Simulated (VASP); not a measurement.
# CaF2: single point with PBE

CaF2, a slab with vacuum:

```
F Ca
1.0
     7.79293    0.00000    0.00000
    -3.89647    6.74888    0.00000
     0.00000    0.00000   23.95363
F Ca
24 12
Direct
  0.50000 0.50000 0.33398
  0.50000 0.00000 0.33398
  0.00000 0.50000 0.33398
  0.00000 0.00000 0.33398
  0.66667 0.33333 0.40039
  0.66667 0.83333 0.40039
  0.16667 0.33333 0.40039
  0.16667 0.83333 0.40039
  0.83333 0.66667 0.46680
  0.83333 0.16667 0.46680
  0.33333 0.66667 0.46680
  0.33333 0.16667 0.46680
  0.00000 0.50000 0.53337
  0.00000 0.00000 0.53337
  0.50000 0.50000 0.53337
  0.50000 0.00000 0.53337
  0.16667 0.83333 0.59898
  0.16667 0.33333 0.59898
  0.66667 0.83333 0.59898
  0.66667 0.33333 0.59898
  0.33333 0.66667 0.66629
  0.33333 0.16667 0.66629
  0.83333 0.66667 0.66629
  0.83333 0.16667 0.66629
  0.33333 0.16667 0.36718
  0.33333 0.66667 0.36718
  0.83333 0.16667 0.36718
  0.83333 0.66667 0.36718
  0.66667 0.33333 0.49991
  0.66667 0.83333 0.49991
  0.16667 0.33333 0.49991
  0.16667 0.83333 0.49991
  0.00000 0.50000 0.63234
  0.00000 0.00000 0.63234
  0.50000 0.50000 0.63234
  0.50000 0.00000 0.63234
```

```yaml
Program: VASP 6.6.1
Task: single point
Functional: PBE
Potentials_or_basis: VASP PAW PBE potentials, release 64 (F, Ca_sv)
Cutoff: 520 eV
k_mesh: 2 × 2 × 1
Occupations: gaussian, width 0.05 eV
Spin: no spin polarisation
Dipole_correction: yes
Further_INCAR_settings: LREAL = Auto; ALGO = Normal; EDIFF = 1e-06; NBANDS = 168; NELMDL = -8
```

The largest force is 0.085 eV/Å and the band gap on the k mesh is 6.55 eV.

Forces in eV/Å, atoms in the order of the input:
```
F    0.000  0.000 -0.085
F    0.000  0.000 -0.085
F    0.000  0.000 -0.085
F    0.000  0.000 -0.085
F    0.000  0.000  0.048
F    0.000  0.000  0.048
F    0.000  0.000  0.048
F    0.000  0.000  0.048
F    0.000  0.000 -0.076
F    0.000  0.000 -0.076
F    0.000  0.000 -0.076
F    0.000  0.000 -0.076
F    0.000  0.000  0.007
F    0.000  0.000  0.007
F    0.000  0.000  0.007
F    0.000  0.000  0.007
F    0.000  0.000 -0.011
F    0.000  0.000 -0.011
F    0.000  0.000 -0.011
F    0.000  0.000 -0.011
F    0.000  0.000  0.009
F    0.000  0.000  0.009
F    0.000  0.000  0.009
F    0.000  0.000  0.009
Ca   0.000  0.000  0.071
Ca   0.000  0.000  0.071
Ca   0.000  0.000  0.071
Ca   0.000  0.000  0.071
Ca   0.000  0.000  0.011
Ca   0.000  0.000  0.011
Ca   0.000  0.000  0.011
Ca   0.000  0.000  0.011
Ca   0.000  0.000  0.025
Ca   0.000  0.000  0.025
Ca   0.000  0.000  0.025
Ca   0.000  0.000  0.025
```

Levels at points of the mesh, in eV from the valence-band top:
```tsv
k point	band 141	band 142	band 143	band 144	band 145	band 146	band 147	band 148
(0.00, 0.00, 0.00)	-0.08	0.00	0.00	0.00	6.55	6.76	7.82	8.02
(0.50, 0.00, 0.00)	-0.10	-0.10	-0.02	-0.02	7.42	7.42	7.57	7.57
```

Wall time 35 min on 1 thread of Intel(R) Xeon(R) Platinum 8375C CPU @ 2.90GHz (Ice Lake) (shared host), peak memory 1.3 GiB.

Caveat: the k points lie up to 0.47 Å⁻¹ apart.
